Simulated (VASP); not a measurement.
Runs of VASP 6.6.1 on Sb. The structure is that of space group Fm-3m (No. 225), or close to it. The cells are those of the table. This isn't the form of Sb at room conditions, which is rhombohedral.

| task | cell | k mesh | gap on the mesh (eV) | pressure (GPa) |
| --- | --- | --- | --- | --- |
| relaxation of cell and atoms | relaxed to 220 GPa from a = 2.659 Å, angles 60.0°, 1 atom | 17 × 17 × 17 | none | 220.0 |
| single point | a = 2.659 Å, angles 60.0°, 1 atom | 17 × 17 × 17 | none | 225.5 |
| single point | a = 3.332 Å, angles 60.0°, 1 atom | 14 × 14 × 14 | none | 0.0 |
| single point | a = 2.656 Å, angles 60.0°, 1 atom | 17 × 17 × 17 | none | (a) |

Alike in all rows: level PBEsol; potentials or basis VASP PAW PBE potentials, release 64 (Sb); no spin polarisation; cutoff (eV) 500; smearing fermi-dirac 0.05 eV.

Q: Fill in the values left out.

A: (a) 228.3.

Caveats: the PAW data sets were made with another functional, which shifts forces and pressure a little; spin-orbit coupling is left out, which moves the levels of the heavy elements; an odd number of electrons without spin polarisation forces a metal; a magnetic or distorted state may lie lower; the cell stands under pressure (at least some runs); the cell is relaxed towards a set pressure, so the run minimises the enthalpy, not the energy (at least some runs).

A k mesh can miss the band edges, and the runs leave out spin-orbit coupling on Sb.

A gap of «none» marks levels without a gap at the run's occupations.

Wall times: PBEsol single point (3 runs), 7.9 to 16 s each; PBEsol cell relaxation, 25 s. They ran on one MPI rank of Intel Xeon (Emerald Rapids) or Intel Xeon 8481C. Launch command: `mpirun -np 1 vasp_std > vasp.out`. The times give a sense of scale, and aren't a controlled comparison. The hosts were shared with other jobs.
